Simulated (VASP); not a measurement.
A run of VASP 6.6.1 is set up as follows.

The input INCAR:

```
ALGO = Normal ; EDIFF = 1E-6
ENCUT = 520 ; ISIF = 2
ISMEAR = -1 ; LASPH = T
LCHARG = T ; LELF = T
LREAL = F ; LVHAR = T
LWAVE = F ; NBANDS = 16
NELM = 60 ; PREC = Accurate
SIGMA = 0.03
```

Contents of KPOINTS:

```
k-points
0
Gamma
  8 8 6
```

POSCAR

```
Se
1.0
    4.3551696776      0.0217758484      0.0217758484
   -2.1587264009      3.7607996544      0.0079705137
    0.0247472500      0.0247472500      4.9494500000
Se
3
Direct
    0.2170000000      0.0000000000      0.1666666667
    0.0000000000      0.2170000000      0.8333333333
    0.7830000000      0.7830000000      0.5000000000
```

Potentials or basis: VASP PAW LDA potentials, release 64 (Se).

The run is started by

```bash
$ cat potpaw_LDA.64/Se/POTCAR > POTCAR
$ mpirun -np 1 vasp_std > vasp.out
```

Question: What does it give for the largest force?

Answer: 1.039 eV/Å.

Question: Predict the pressure.

Answer: 1.6 GPa.

Question: Estimate the band gap on the k mesh.

Answer: 0.99 eV (least direct gap 1.07 eV).

Forces on the atoms (eV/Å):
```
Se   1.035  0.021 -0.089
Se  -0.499  0.789 -0.079
Se  -0.536 -0.810  0.168
```

Caveat: the cell differs from its parent crystal (equal xy, yz and zx shear strains of +1 %); forces of over 1 eV/Å act on the atoms, so gaps and moduli don't describe the material at rest. A k mesh can miss the band edges.

Timing: the LDA single point behind this (3 atoms in its input) took 2.2 min of wall time on one MPI rank of Intel Xeon Platinum 8259CL (Skylake/Cascade Lake). The host was shared, so the time is rough.
